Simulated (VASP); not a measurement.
Set up this calculation in VASP 6.6.1, as the native input.

```
Task                   : single point
Functional             : PBE
Potentials or basis    : VASP PAW PBE potentials, release 64 (Al, H)
Cutoff                 : 520 eV
k mesh                 : 9 × 3 × 1
Occupations            : gaussian, width 0.1 eV
Spin                   : no spin polarisation
Dipole correction      : yes
Further INCAR settings : ALGO = Normal; EDIFF = 1e-06; NBANDS = 25
```

The structure of Al9H lies in POSCAR:

```
Al9H
1.0
    2.8543223330      0.0000000000      0.0000000000
   -1.4271611665      9.7033329366      0.0000000000
    0.0000000000      0.0000000000     21.7902708969
Al H
9 1
Direct
    0.5324485604      0.0648971207      0.1835681630
    0.6709687938      0.3419375876      0.2292758741
    0.2986728405      0.5973456810      0.2384174163
    0.9263768872      0.8527537744      0.2475589585
    0.0639738222      0.1277383808      0.2937147080
    0.1995905480      0.4042696935      0.3452583266
    0.8288544886      0.6597110299      0.3524478004
    0.4526361687      0.9111292155      0.3607640453
    0.5925232094      0.1814597089      0.4034034702
    1.3425232094      0.9314597089      0.4575560783
```

One way to write it, as run:

INCAR

```
SYSTEM = Al9H
ALGO     = Normal         ! electronic algorithm
DIPOL    = 0.5 0.5 0.311
EDIFF    = 1E-6           ! SCF threshold, eV
ENCUT    = 520            ! plane-wave cutoff, eV
GGA      = PE             ! functional
IDIPOL   = 3            
ISIF     = 2              ! what is computed and relaxed
ISMEAR   = 0              ! smearing method
LASPH    = .True.         ! aspherical terms in the spheres
LCHARG   = .True.         ! write CHGCAR
LDIPOL   = .True.       
LELF     = .True.         ! ELF
LREAL    = .False.        ! projectors in reciprocal space
LVACPOTAV= .True.       
LVHAR    = .True.       
LWAVE    = .False.        ! write WAVECAR
NBANDS   = 25             ! bands
NELM     = 100            ! most SCF steps
PREC     = Accurate       ! precision mode
SIGMA    = 0.1            ! smearing width, eV
```

KPOINTS

```
k-points
0
Gamma
  9 3 1
  0 0 0
```

Potentials or basis: VASP PAW PBE potentials, release 64 (Al, H).

Command:

```bash
$ cat potpaw_PBE.64/Al/POTCAR potpaw_PBE.64/H/POTCAR > POTCAR
$ mpirun -np 1 vasp_std > vasp.out
```

Results of the run:

```json
{
  "Largest force": "1.819 eV/Å",
  "Band gap on the k mesh": "zero (bands 14 and 15 overlap by 0.65 eV)"
}
```

Wall time 5.7 min on 1 thread of AMD EPYC 9R45 96-Core Processor (Zen 5), with other jobs on the host, peak memory 0.65 GiB.
